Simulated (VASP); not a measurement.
# C (Cmme) in VASP: notebook, part 2 of 2

VASP 6.6.1. The steps go on from the part before.

### 4 Single point, r2SCAN

This run uses another cell than the first one, of 8.90 Å³/atom.

File POSCAR:

```
C
1.0
    1.2072315714     -2.0910011695      0.0000000000
    1.2072315714      2.0910011695      0.0000000000
    0.0000000000      0.0000000000      7.0516656603
C
4
Direct
    0.0833800000      0.9166200000      0.7531400000
    0.5833800000      0.4166200000      0.2468600000
    0.9166200000      0.0833800000      0.2468600000
    0.4166200000      0.5833800000      0.7531400000
```

File INCAR.step1:

```
SYSTEM = C
PREC = Accurate
ENCUT = 520
ISMEAR = 1
SIGMA = 0.1
LREAL = .FALSE.
LASPH = .TRUE.
NELM = 80
NBANDS = 16
GGA = PE
ALGO = Normal
EDIFF = 1E-4
LWAVE = .TRUE.
LCHARG = .FALSE.
```

File INCAR.step2:

```
SYSTEM = C
PREC = Accurate
ENCUT = 520
EDIFF = 1E-6
ISMEAR = 1
SIGMA = 0.1
LREAL = .FALSE.
LASPH = .TRUE.
NELM = 80
ALGO = Normal
ISIF = 2
LWAVE = .FALSE.
LCHARG = .FALSE.
METAGGA = R2SCAN
LMIXTAU = .TRUE.
NBANDS = 16
ISTART = 1
```

File KPOINTS:

```
regular mesh
0
G
  11 11 4
  0 0 0
```

Potentials or basis: VASP PAW PBE potentials, release 64 (C).

On the command line:

```console
$ cat potpaw_PBE.64/C/POTCAR > POTCAR
$ cp INCAR.step1 INCAR
$ mpirun -np 1 vasp_std > vasp.out
$ cp INCAR.step2 INCAR
$ mpirun -np 1 vasp_std > vasp.out
```

OUTCAR:

```text
SYSTEM = C
   PREC = Accurate
   ENCUT = 520
   EDIFF = 1E-6
   ISMEAR = 1
   LREAL = .FALSE.
   LASPH = .TRUE.
   NELM = 80
   ISIF = 2
   METAGGA = R2SCAN
   ISTART = 1

 ion  position               nearest neighbor table
   1  0.083  0.917  0.753-   4 1.39   4 1.39   4 1.39
   2  0.583  0.417  0.247-   3 1.39   3 1.39   3 1.39
   3  0.917  0.083  0.247-   2 1.39   2 1.39   2 1.39
   4  0.417  0.583  0.753-   1 1.39   1 1.39   1 1.39

  LATTYP: Found a hexagonal cell.
 ALAT       =     2.4144759178
 C/A-ratio  =     2.9205781711
[... 648 lines left out ...]
     15      18.3155      0.00000
     16      21.1832      0.00000

 [... further k-points ...]
[... 5 lines left out ...]
  --------------------------------------------------------------------------------------
  -------------------------------------------------------------------------------------
  Total        5.1803127      5.2223353      0.0056002      0.0000000      0.0000000      0.0000000
  in kB      233.1309782    235.0221338      0.2520263      0.0000000      0.0000000      0.0000000
  external PRESSURE =     156.1350461 kB  Pullay stress =       0.0000000 kB

 VOLUME and BASIS-vectors are now :
 -----------------------------------------------------------------------------
  energy-cutoff  :      520.00
  volume of cell :       35.60
      direct lattice vectors                 reciprocal lattice vectors
     1.207231571 -2.091001170  0.000000000     0.414170746 -0.239119905  0.000000000
     1.207231571  2.091001170  0.000000000     0.414170746  0.239119905  0.000000000
     0.000000000  0.000000000  7.051665660     0.000000000  0.000000000  0.141810467

 POSITION                                       TOTAL-FORCE (eV/Angst)
 -----------------------------------------------------------------------------------
      1.20723      1.74231      5.31089         0.000000      0.046425     -0.009103
      1.20723     -0.34870      1.74077         0.000000      0.046425      0.009103
      1.20723     -1.74231      1.74077         0.000000     -0.046425      0.009103
      1.20723      0.34870      5.31089         0.000000     -0.046425     -0.009103
 -----------------------------------------------------------------------------------
    total drift:                                0.000000     -0.000000     -0.000000

  FREE ENERGIE OF THE ION-ELECTRON SYSTEM (eV)
  ---------------------------------------------------
  free  energy   TOTEN  =       -39.6574870929 eV

  energy  without entropy=      -39.6575142032  energy(sigma->0) =      -39.65749613
```

OUTCAR.step1:

```text
SYSTEM = C
   PREC = Accurate
   ENCUT = 520
   ISMEAR = 1
   LREAL = .FALSE.
   LASPH = .TRUE.
[... 688 lines left out ...]
      1.20723     -0.34870      1.74077         0.000000      0.047468      0.010164
      1.20723     -1.74231      1.74077         0.000000     -0.047468      0.010164
      1.20723      0.34870      5.31089         0.000000     -0.047468     -0.010164
 -----------------------------------------------------------------------------------
    total drift:                                0.000000     -0.000000     -0.000000

  FREE ENERGIE OF THE ION-ELECTRON SYSTEM (eV)
  ---------------------------------------------------
  free  energy   TOTEN  =       -36.7392207966 eV

  energy  without entropy=      -36.7392495724  energy(sigma->0) =      -36.73923039
```

Wall time 81 s (1 thread of Intel Xeon 6975P-C (Granite Rapids), shared host); peak memory 0.17 GiB.

Results:

* Free energy: -39.6575 eV
* Pressure: 15.6 GPa
* Largest force: 0.047 eV/Å

Forces on the atoms (eV/Å):
```
C    0.000  0.046 -0.009
C    0.000  0.046  0.009
C    0.000 -0.046  0.009
C    0.000 -0.046 -0.009
```

Stress tensor (GPa, compression positive):
```
23.31  0.00  0.00
 0.00 23.50  0.00
 0.00  0.00  0.03
```

Caveat: the stress differs along the axes, from 0 to 24 GPa; the PAW data sets were made with another functional, which shifts forces and pressure a little.

### 5 Single point, r2SCAN

This run uses another cell than the first one, of 9.13 Å³/atom.

File POSCAR:

```
C
1.0
    1.2177297642     -2.1091847011      0.0000000000
    1.2177297642      2.1091847011      0.0000000000
    0.0000000000      0.0000000000      7.1129875701
C
4
Direct
    0.0833800000      0.9166200000      0.7531400000
    0.5833800000      0.4166200000      0.2468600000
    0.9166200000      0.0833800000      0.2468600000
    0.4166200000      0.5833800000      0.7531400000
```

File INCAR.step1:

```
  ALGO = Normal
  EDIFF = 1E-4
  ENCUT = 520
  GGA = PE
  ISMEAR = 1
  LASPH = True
  LCHARG = False
  LREAL = False
  LWAVE = True
  NBANDS = 16
  NELM = 100
  PREC = Accurate
  SIGMA = 0.1
```

File INCAR.step2:

```
  ALGO = Normal
  EDIFF = 1E-6
  ENCUT = 520
  ISIF = 2
  ISMEAR = 1
  ISTART = 1
  LASPH = True
  LCHARG = False
  LMIXTAU = True
  LREAL = False
  LWAVE = False
  METAGGA = R2SCAN
  NBANDS = 16
  NELM = 100
  PREC = Accurate
  SIGMA = 0.1
```

File KPOINTS:

```
k-points
0
Gamma
  11 11 4
```

On the command line:

```console
$ cat potpaw_PBE.64/C/POTCAR > POTCAR
$ cp INCAR.step1 INCAR
$ mpirun -np 1 vasp_std > vasp.out
$ cp INCAR.step2 INCAR
$ mpirun -np 1 vasp_std > vasp.out
```

It took 88 s on 1 thread of Intel Xeon 6975P-C (Granite Rapids), shared host; peak memory 0.17 GiB.

It converged, with:

| Item | Value |
| --- | --- |
| Free energy | -39.7259 eV |
| Pressure | 7.6 GPa |
| Largest force | 0.045 eV/Å |

Forces on the atoms (eV/Å):
```
C    0.000  0.044 -0.008
C    0.000  0.044  0.008
C    0.000 -0.044  0.008
C    0.000 -0.044 -0.008
```

Stress tensor (GPa, compression positive):
```
11.42  0.00  0.00
 0.00 11.59  0.00
 0.00  0.00 -0.11
```

Caveat: the stress differs along the axes, from -0 to 12 GPa; the PAW data sets were made with another functional, which shifts forces and pressure a little.

### 6 Single point, r2SCAN

This run uses another cell than the first one, of 9.37 Å³/atom.

File POSCAR:

```
C
1.0
    1.2280500000     -2.1270600000      0.0000000000
    1.2280500000      2.1270600000      0.0000000000
    0.0000000000      0.0000000000      7.1732700000
C
4
Direct
    0.0833800000      0.9166200000      0.7531400000
    0.5833800000      0.4166200000      0.2468600000
    0.9166200000      0.0833800000      0.2468600000
    0.4166200000      0.5833800000      0.7531400000
```

File INCAR.step1:

```
SYSTEM = C
PREC = Accurate
ENCUT = 520
ISMEAR = 1
SIGMA = 0.1
LREAL = .FALSE.
LASPH = .TRUE.
NELM = 100
NBANDS = 16
GGA = PE
ALGO = Normal
EDIFF = 1E-4
LWAVE = .TRUE.
LCHARG = .FALSE.
```

File INCAR.step2:

```
SYSTEM = C
PREC = Accurate
ENCUT = 520
EDIFF = 1E-6
ISMEAR = 1
SIGMA = 0.1
LREAL = .FALSE.
LASPH = .TRUE.
NELM = 100
ALGO = Normal
ISIF = 2
LWAVE = .FALSE.
LCHARG = .FALSE.
METAGGA = R2SCAN
LMIXTAU = .TRUE.
NBANDS = 16
ISTART = 1
```

File KPOINTS:

```
regular mesh
0
G
  11 11 4
  0 0 0
```

Potentials or basis: VASP PAW PBE potentials, release 64 (C).

On the command line:

```console
$ cat potpaw_PBE.64/C/POTCAR > POTCAR
$ cp INCAR.step1 INCAR
$ mpirun -np 1 vasp_std > vasp.out
$ cp INCAR.step2 INCAR
$ mpirun -np 1 vasp_std > vasp.out
```

OUTCAR:

```text
SYSTEM = C
   PREC = Accurate
   ENCUT = 520
   EDIFF = 1E-6
   ISMEAR = 1
   LREAL = .FALSE.
   LASPH = .TRUE.
   NELM = 100
   ISIF = 2
   METAGGA = R2SCAN
   ISTART = 1

 ion  position               nearest neighbor table
   1  0.083  0.917  0.753-   4 1.42   4 1.42   4 1.42
   2  0.583  0.417  0.247-   3 1.42   3 1.42   3 1.42
   3  0.917  0.083  0.247-   2 1.42   2 1.42   2 1.42
   4  0.417  0.583  0.753-   1 1.42   1 1.42   1 1.42

  LATTYP: Found a hexagonal cell.
 ALAT       =     2.4561129954
 C/A-ratio  =     2.9205781711
[... 647 lines left out ...]
     15      17.5115      0.00000
     16      20.4268      0.00000

 [... further k-points ...]
[... 5 lines left out ...]
  --------------------------------------------------------------------------------------
  -------------------------------------------------------------------------------------
  Total        0.1892741      0.2226596     -0.0513276      0.0000000      0.0000000      0.0000000
  in kB        8.0920543      9.5193876     -2.1944136      0.0000000      0.0000000      0.0000000
  external PRESSURE =       5.1390094 kB  Pullay stress =       0.0000000 kB

 VOLUME and BASIS-vectors are now :
 -----------------------------------------------------------------------------
  energy-cutoff  :      520.00
  volume of cell :       37.48
      direct lattice vectors                 reciprocal lattice vectors
     1.228050000 -2.127060000  0.000000000     0.407149546 -0.235066242  0.000000000
     1.228050000  2.127060000  0.000000000     0.407149546  0.235066242  0.000000000
     0.000000000  0.000000000  7.173270000     0.000000000  0.000000000  0.139406435

 POSITION                                       TOTAL-FORCE (eV/Angst)
 -----------------------------------------------------------------------------------
      1.22805      1.77235      5.40248         0.000000      0.041681     -0.007319
      1.22805     -0.35471      1.77079         0.000000      0.041681      0.007319
      1.22805     -1.77235      1.77079         0.000000     -0.041681      0.007319
      1.22805      0.35471      5.40248         0.000000     -0.041681     -0.007319
 -----------------------------------------------------------------------------------
    total drift:                                0.000000     -0.000000     -0.000000

  FREE ENERGIE OF THE ION-ELECTRON SYSTEM (eV)
  ---------------------------------------------------
  free  energy   TOTEN  =       -39.7501897061 eV

  energy  without entropy=      -39.7502192268  energy(sigma->0) =      -39.75019955
```

OUTCAR.step1:

```text
SYSTEM = C
   PREC = Accurate
   ENCUT = 520
   ISMEAR = 1
   LREAL = .FALSE.
   LASPH = .TRUE.
[... 687 lines left out ...]
      1.22805     -0.35471      1.77079         0.000000      0.042653      0.008618
      1.22805     -1.77235      1.77079         0.000000     -0.042653      0.008618
      1.22805      0.35471      5.40248         0.000000     -0.042653     -0.008618
 -----------------------------------------------------------------------------------
    total drift:                                0.000000     -0.000000     -0.000000

  FREE ENERGIE OF THE ION-ELECTRON SYSTEM (eV)
  ---------------------------------------------------
  free  energy   TOTEN  =       -36.8745380848 eV

  energy  without entropy=      -36.8745701297  energy(sigma->0) =      -36.87454877
```

Wall time 88 s (1 thread of Intel Xeon 6975P-C (Granite Rapids), shared host); peak memory 0.17 GiB.

Results:

```yaml
Free_energy: -39.7502 eV
Pressure: 0.5 GPa
Largest_force: 0.042 eV/Å
```

Forces on the atoms (eV/Å):
```
C    0.000  0.042 -0.007
C    0.000  0.042  0.007
C    0.000 -0.042  0.007
C    0.000 -0.042 -0.007
```

Caveat: the PAW data sets were made with another functional, which shifts forces and pressure a little.

### 7 Summary

```tsv
cell	pressure (GPa)	largest force (eV/Å)
a = 2.371, b = 2.371, c = 6.926 Å, angles 90.0, 90.0, 120.0°, 4 atoms	34.6	0.05
a = 2.393, b = 2.393, c = 6.989 Å, angles 90.0, 90.0, 120.0°, 4 atoms	24.6	0.05
a = 2.414, b = 2.414, c = 7.052 Å, angles 90.0, 90.0, 120.0°, 4 atoms	15.6	0.05
a = 2.435, b = 2.435, c = 7.113 Å, angles 90.0, 90.0, 120.0°, 4 atoms	7.6	0.04
a = 2.456, b = 2.456, c = 7.173 Å, angles 90.0, 90.0, 120.0°, 4 atoms	0.5	0.04
```

Alike in all rows: task single point; level r2SCAN; potentials or basis VASP PAW PBE potentials, release 64 (C); no spin polarisation; k mesh 11 × 11 × 4; cutoff (eV) 520; smearing methfessel-paxton 0.1 eV.

Caveats: the PAW data sets were made with another functional, which shifts forces and pressure a little; the stress differs along the axes, from 0 to 52 GPa (at least some runs); the stress differs along the axes, from 0 to 37 GPa (at least some runs); the stress differs along the axes, from 0 to 24 GPa (at least some runs); the stress differs along the axes, from -0 to 12 GPa (at least some runs).

Absolute energies hang on the potentials; compare differences alone.
